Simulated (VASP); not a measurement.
Write the native input for VASP 6.6.1 that does the following.

```yaml
Task: single point
Functional: PBE
Potentials_or_basis: VASP PAW PBE potentials, release 64 (Co, Si)
Cutoff: 600 eV
k_mesh: 13 × 13 × 13
Occupations: fermi-dirac, width 0.03 eV
Spin: collinear spin, ferromagnetic start
Starting_moments: "[0.6, 0.6, 0.0, 0.0] μB"
Dipole_correction: no
Further_INCAR_settings: ALGO = Normal; EDIFF = 1e-06; NBANDS = 25
```

The structure of CoSi lies in POSCAR:

```
CoSi
1.0
    2.7813340000      2.7813340000      0.0000000000
    2.7813340000      0.0000000000      2.7813340000
    2.7813340000      0.0000000000     -2.7813340000
Co Si
2 2
Direct
    0.0000000000      0.0000000000      0.0000000000
    0.0000000000      0.5000000000      0.5000000000
    0.5000000000      0.2500000000      0.7500000000
    0.5000000000      0.7500000000      0.2500000000
```

One way to write it, as run:

INCAR

```
ALGO     = Normal         # electronic algorithm
EDIFF    = 1E-6           # SCF threshold, eV
ENCUT    = 600            # plane-wave cutoff, eV
GGA      = PE             # functional
GGA_COMPAT= False        
ISIF     = 2              # what is computed and relaxed
ISMEAR   = -1             # smearing method
ISPIN    = 2              # spin polarisation
LASPH    = True           # aspherical terms in the spheres
LCHARG   = True           # write CHGCAR
LELF     = True           # ELF
LMAXMIX  = 4              # l up to which the mixer works
LORBIT   = 11             # projections on sites
LREAL    = False          # projectors in reciprocal space
LVHAR    = True         
LWAVE    = False          # write WAVECAR
MAGMOM   = 0.6 0.6 0 0    # initial moments
NBANDS   = 25             # bands
NELM     = 200            # most SCF steps
PREC     = Accurate       # precision mode
SIGMA    = 0.03           # smearing width, eV
```

KPOINTS

```
k-points
0
Gamma
  13 13 13
```

Potentials or basis: VASP PAW PBE potentials, release 64 (Co, Si).

Launch:

```bash
$ cat potpaw_PBE.64/Co/POTCAR potpaw_PBE.64/Si/POTCAR > POTCAR
$ mpirun -np 1 vasp_std > vasp.out
```

Results of the run:

- Pressure: 0.9 GPa
- Net moment: 1.25 μB per cell
- Site moments: Co +0.62; Si +0.02 μB
- Valence electrons inside the program's atomic spheres: Co 8.60; Si 1.58

Run time: 3.9 min on 1 thread of Oxide Virtual Turin-like Processor, on a shared host, peak memory 0.28 GiB.
